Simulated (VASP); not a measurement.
# SnSe2 in VASP: single point with HSE06

Aim: the single point of SnSe2 with HSE06.

All numbers are computed with VASP 6.6.1; they aren't measurements. Logs are shortened: lines on timing, memory, paths and dates and some standing lists are left out, and cuts for length are marked.

## Step 1: The cell of the first run

The cell holds a slab with vacuum, 3 atoms: a = 3.682 Å, b = 3.797 Å, c = 30.065 Å, α = 90.00°, β = 90.00°, γ = 119.00°.

## Step 2: Single point, HSE06 (uniaxial x strain -4.0%)

Contents of POSCAR:

```
SnSe2
1.0
    3.6817855874      0.0000000000      0.0000000000
   -1.8408927937      3.3213748437      0.0000000000
    0.0000000000      0.0000000000     30.0650267632
Sn Se
1 2
Direct
    0.0000000000      0.0000000000      0.2993511388
    0.3318567908      0.6637135815      0.3524990265
    0.6681432092      0.3362864185      0.2462032511
```

Contents of INCAR.step1:

```
PREC     = Accurate       # precision mode
ENCUT    = 400            # plane-wave cutoff, eV
EDIFF    = 1E-5           # SCF threshold, eV
ISMEAR   = 0              # smearing method
SIGMA    = 0.01           # smearing width, eV
LREAL    = F              # projectors in reciprocal space
LASPH    = T              # aspherical terms in the spheres
NELM     = 120            # most SCF steps
ALGO     = Normal         # electronic algorithm
ISIF     = 2              # what is computed and relaxed
LWAVE    = T              # write WAVECAR
LCHARG   = F              # write CHGCAR
LDIPOL   = T            
IDIPOL   = 3            
DIPOL    = 0.5 0.5 0.299
NBANDS   = 20             # bands
GGA      = PE             # functional
GGA_COMPAT= F            
NELMDL   = -8
```

Contents of INCAR.step2:

```
PREC     = Accurate       # precision mode
ENCUT    = 400            # plane-wave cutoff, eV
EDIFF    = 1E-6           # SCF threshold, eV
ISMEAR   = 0              # smearing method
SIGMA    = 0.01           # smearing width, eV
LREAL    = F              # projectors in reciprocal space
LASPH    = T              # aspherical terms in the spheres
NELM     = 120            # most SCF steps
ALGO     = Normal         # electronic algorithm
ISIF     = 2              # what is computed and relaxed
LWAVE    = F              # write WAVECAR
LCHARG   = F              # write CHGCAR
LDIPOL   = T            
IDIPOL   = 3            
DIPOL    = 0.5 0.5 0.299
GGA      = PE             # functional
LHFCALC  = T              # exact exchange
HFSCREEN = 0.2079         # screening, 1/A
PRECFOCK = Normal       
NBANDS   = 20             # bands
ISTART   = 1            
GGA_COMPAT= F
```

Contents of KPOINTS:

```
regular mesh
0
Gamma
  6 6 1
```

Potentials or basis: VASP PAW PBE potentials, release 64 (Sn_d, Se).

The run is started by

```
> cat potpaw_PBE.64/Sn_d/POTCAR potpaw_PBE.64/Se/POTCAR > POTCAR
> cp INCAR.step1 INCAR
> mpirun -np 1 vasp_std > vasp.out
> cp INCAR.step2 INCAR
> mpirun -np 1 vasp_std > vasp.out
```

OUTCAR:

```text
PREC = Accurate
   ENCUT = 400
   EDIFF = 1E-6
   ISMEAR = 0
   LREAL = F
   LASPH = T
   NELM = 120
   ISIF = 2
   GGA = PE
   LHFCALC = T
   HFSCREEN = 0.2079
   PRECFOCK = Normal
   ISTART = 1

 ion  position               nearest neighbor table
   1  0.000  0.000  0.299-   3 2.68   2 2.68   3 2.68   2 2.68   3 2.72   2 2.72
   2  0.332  0.664  0.352-   1 2.68   1 2.68   1 2.72
   3  0.668  0.336  0.246-   1 2.68   1 2.68   1 2.72

  LATTYP: Found a base centered orthorhombic cell.
 ALAT       =     3.6817855874
 B/A-ratio  =     1.8042195912
 C/A-ratio  =     8.1658820291

  Lattice vectors:

 A1 = (   1.8408927937,  -3.3213748437,   0.0000000000)
 A2 = (   1.8408927937,   3.3213748437,   0.0000000000)
 A3 = (   0.0000000000,   0.0000000000,  30.0650267632)

Analysis of symmetry for initial positions (statically):
=====================================================================
 Subroutine PRICEL returns:
 Original cell was already a primitive cell.

 Routine SETGRP: Setting up the symmetry group for a
 base centered orthorhombic supercell.

 Subroutine GETGRP returns: Found  4 space group operations
 (whereof  2 operations were pure point group operations)
 out of a pool of  8 trial point group operations.

The static configuration has the point symmetry C_1h.
 The point group associated with its full space group is C_2h.

Analysis of symmetry for dynamics (positions and initial velocities):
=====================================================================
 Subroutine PRICEL returns:
 Original cell was already a primitive cell.

 Routine SETGRP: Setting up the symmetry group for a
 base centered orthorhombic supercell.

 Subroutine GETGRP returns: Found  4 space group operations
 (whereof  2 operations were pure point group operations)
 out of a pool of  8 trial point group operations.

The dynamic configuration has the point symmetry C_1h.
 The point group associated with its full space group is C_2h.

 Subroutine INISYM returns: Found  4 space group operations
 (whereof  2 operations are pure point group operations),
 and found     1 'primitive' translations

----------------------------------------------------------------------------------------

[... 89 lines left out ...]
   ISYM   =      3    0-nonsym 1-usesym 2-fastsym
   POTIM  = 0.5000    time-step for ionic-motion
   TEBEG  =    0.0;   TEEND  =   0.0 temperature during run
   PSTRESS=    0.0 pullay stress
   NELECT =      26.0000    total number of electrons
   NUPDOWN=      -1.0000    fix difference up-down
   EMIN   =  10.00;   EMAX   =-10.00  energy-range for DOS
   EFERMI =   0.00;   METHOD = LEGACY
   ISMEAR =     0;   SIGMA  =   0.01  broadening in eV -4-tet -1-fermi 0-gaus
   EFERMI_NEDOS =   21; number of points for ismear=-14 and -15
   IALGO  =     38    algorithm
   IMIX   =      1    mixing-type and parameters
     AMIX     =   0.40;   BMIX     =  1.00
     AMIX_MAG =   1.60;   BMIX_MAG =  1.00
  volume/ion in A,a.u.               =     122.55       827.01
  Fermi-wavevector in a.u.,A,eV,Ry     =   0.676997  1.279338  6.235886  0.458325
  Thomas-Fermi vector in A             =   1.754475
   LORBIT       =      0    0 simple, 1 ext, 2 COOP (PROOUT), +10 PAW based schemes
   GGA     = PE    functional components
   LHFCALC =     T    Hartree Fock is set to
   PRECFOCK=normal    Normal, Fast or Accurate (Low or Medium for compatibility)
   ENCUT4O =  -1.0   cutoff for four orbital integrals eV
   NKREDX  =     1    reduce k-point grid by
   NKREDY  =     1    reduce k-point grid by
   NKREDZ  =     1    reduce k-point grid by
   AEXX    =    0.2500 exact exchange contribution
   HFSCREEN=    0.2079 screening length (either q_TF or 0.3 A-1)
   HFSCREENC=   0.2079 screening length for correlation (either q_TF or 0.3 A-1)
   ENCUTFOCK=  -1.0 apply spherical cutoff to Coloumb kernel
   IVDW    =     0    specifies the selected vdW correction
   LEPSILON=     F    determine dielectric tensor
   LRPA    =     F    only Hartree local field effects (RPA)
 non-spin polarized calculation
 Gauss-broadening in eV      SIGMA  =   0.01
  energy-cutoff  :      400.00
  volume of cell :      367.65
 maximum number of plane-waves:      6718
  NGX = 20; NGY = 20; NGZ =160

 number of electron      25.9999999 magnetization

 dipolmoment           0.000000      0.000000     -0.000001 electrons x Angstroem

 Free energy of the ion-electron system (eV)
  ---------------------------------------------------
  ext. energy  EPLUGINS =         0.00000000
  ---------------------------------------------------
  free energy    TOTEN  =       -14.51861913 eV

  energy without entropy =      -14.51861913  energy(sigma->0) =      -14.51861913

 E-fermi :  -4.0860     XC(G=0):  -1.9096

 val. band max:       -4.1528899698   @ k =   0.0000   0.1667   0.0000
 cond. band min:      -2.9723513248   @ k =   0.5000  -0.0000   0.0000
 fundamental gap:      1.1805386451
 Fermi energy:        -4.0860315067

 k-point     1 :       0.0000    0.0000    0.0000
  band No.  band energies     occupation
      1     -27.6106      2.00000
      2     -27.5919      2.00000
      3     -27.5354      2.00000
      4     -27.5345      2.00000
      5     -27.5232      2.00000
      6     -19.4386      2.00000
[... 288 lines left out ...]
     19       4.8945      0.00000
     20       4.9542      0.00000

------------------------ aborting loop because EDIFF is reached ----------------------------------------

 vacuum level on the upper side and lower side of the slab       (xc-potential included)         0.000         0.000

  FORCE on cell =-STRESS in cart. coord.  units (eV):
  Direction    XX          YY          ZZ          XY          YZ          ZX
  --------------------------------------------------------------------------------------
  -------------------------------------------------------------------------------------
  Total        1.9551289      0.0748247     -0.5932262      0.0000000      0.0246296      0.0000000
  in kB        8.5201647      0.3260749     -2.5851927      0.0000000      0.1073322      0.0000000
  external PRESSURE =       2.0870156 kB  Pullay stress =       0.0000000 kB

 VOLUME and BASIS-vectors are now :
 -----------------------------------------------------------------------------
  energy-cutoff  :      400.00
  volume of cell :      367.65
      direct lattice vectors                 reciprocal lattice vectors
     3.681785587  0.000000000  0.000000000     0.271607343  0.150540070  0.000000000
    -1.840892794  3.321374844  0.000000000     0.000000000  0.301080139  0.000000000
     0.000000000  0.000000000 30.065026763     0.000000000  0.000000000  0.033261238

 POSITION                                       TOTAL-FORCE (eV/Angst)
 -----------------------------------------------------------------------------------
      0.00000      0.00000      9.00000         0.000000      0.000000      0.000000
      0.00000      2.20444     10.59789         0.000000      0.007741     -0.168419
      1.84089      1.11693      7.40211         0.000000     -0.007741      0.168419
 -----------------------------------------------------------------------------------
    total drift:                               -0.000002     -0.000003      0.000036

  FREE ENERGIE OF THE ION-ELECTRON SYSTEM (eV)
  ---------------------------------------------------
  free  energy   TOTEN  =       -14.5186191293 eV

  energy  without entropy=      -14.5186191293  energy(sigma->0) =      -14.51861913

 vacuum level on the upper side and lower side of the slab         2.101         2.101
```

OUTCAR.step1:

```text
PREC = Accurate
   ENCUT = 400
   EDIFF = 1E-5
   ISMEAR = 0
   LREAL = F
   LASPH = T
   NELM = 120
   ISIF = 2
[... 519 lines left out ...]
      0.00000      2.20444     10.59789         0.000000     -0.021217      0.338219
      1.84089      1.11693      7.40211         0.000000      0.021217     -0.338219
 -----------------------------------------------------------------------------------
    total drift:                               -0.000001     -0.000000      0.000147

  FREE ENERGIE OF THE ION-ELECTRON SYSTEM (eV)
  ---------------------------------------------------
  free  energy   TOTEN  =       -11.7666096628 eV

  energy  without entropy=      -11.7666096628  energy(sigma->0) =      -11.76660966

 vacuum level on the upper side and lower side of the slab         2.092         2.092
```

It took 51 min on 1 thread of Intel Xeon 8259CL, shared host; peak memory 0.53 GiB.

Results:

```yaml
Free_energy: -14.5186 eV
Largest_force: 0.169 eV/Å
Band_gap_on_the_k_mesh: 1.18 eV (least direct gap 1.84 eV)
```

Forces in eV/Å, atoms in the order of the input:
```
Sn   0.000  0.000  0.000
Se   0.000  0.008 -0.168
Se   0.000 -0.008  0.168
```

Levels at points of the mesh, in eV from the valence-band top:
| k point | band 11 | band 12 | band 13 | band 14 | band 15 | band 16 |
| --- | --- | --- | --- | --- | --- | --- |
| (0.00, 0.00, 0.00) | -0.52 | -0.33 | -0.06 | 2.42 | 3.86 | 5.40 |
| (0.50, 0.00, 0.00) | -2.72 | -1.11 | -0.67 | 1.18 | 4.66 | 6.01 |
| (0.00, 0.50, 0.00) | -2.36 | -1.15 | -0.34 | 1.50 | 5.09 | 5.96 |

Caveat: the cell differs from its parent crystal (uniaxial x strain -4.0%); the PAW data sets were made with another functional, which shifts forces and pressure a little; spin-orbit coupling is left out, which moves the levels of the heavy elements.
